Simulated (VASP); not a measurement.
Cu: single point with PBE

Crystal: Cu.

```
Cu
1.0
     0.00000    5.42250    5.42250
     3.61500    0.00000    3.61500
     3.61500    3.61500    0.00000
Cu
12
Direct
  0.00000 0.00000 0.00000
  0.00000 0.00000 0.50000
  0.00000 0.50000 0.00000
  0.00000 0.50000 0.50000
  0.33333 0.00000 0.00000
  0.33333 0.00000 0.50000
  0.33333 0.50000 0.00000
  0.33333 0.50000 0.50000
  0.66667 0.00000 0.00000
  0.66667 0.00000 0.50000
  0.66667 0.50000 0.00000
  0.66667 0.50000 0.50000
```

| Item | Value |
| --- | --- |
| Program | VASP 6.6.1 |
| Task | single point |
| Functional | PBE |
| Potentials or basis | VASP PAW PBE potentials, release 64 (Cu_sv_GW) |
| Cutoff | 820 eV |
| k mesh | 2 × 3 × 3 |
| Occupations | fermi-dirac, width 0.15 eV |
| Spin | no spin polarisation |
| Dipole correction | no |
| Further INCAR settings | ALGO = Normal; EDIFF = 1e-06; NBANDS = 126 |

The pressure is 1.4 GPa and the band gap on the k mesh is zero (bands 114 and 115 overlap by 0.54 eV).

Levels at points of the mesh, in eV from the Fermi level:
| k point | band 110 | band 111 | band 112 | band 113 | band 114 | band 115 | band 116 | band 117 | band 118 | band 119 |
| --- | --- | --- | --- | --- | --- | --- | --- | --- | --- | --- |
| (0.00, 0.00, 0.00) | -1.48 | -1.48 | -1.08 | -1.08 | 0.44 | 0.44 | 1.17 | 1.17 | 1.17 | 1.17 |
| (0.50, 0.00, 0.00) | -1.48 | -1.08 | -1.08 | 0.44 | 0.44 | 0.44 | 0.44 | 1.17 | 1.17 | 1.42 |

It took 15 min on 1 thread of Intel(R) Xeon(R) Platinum 8259CL CPU @ 2.50GHz (Skylake/Cascade Lake) (shared host), peak memory 0.52 GiB.

Caveat: the k points lie up to 0.50 Å⁻¹ apart, too coarse for converged energies and pressures of a metal.
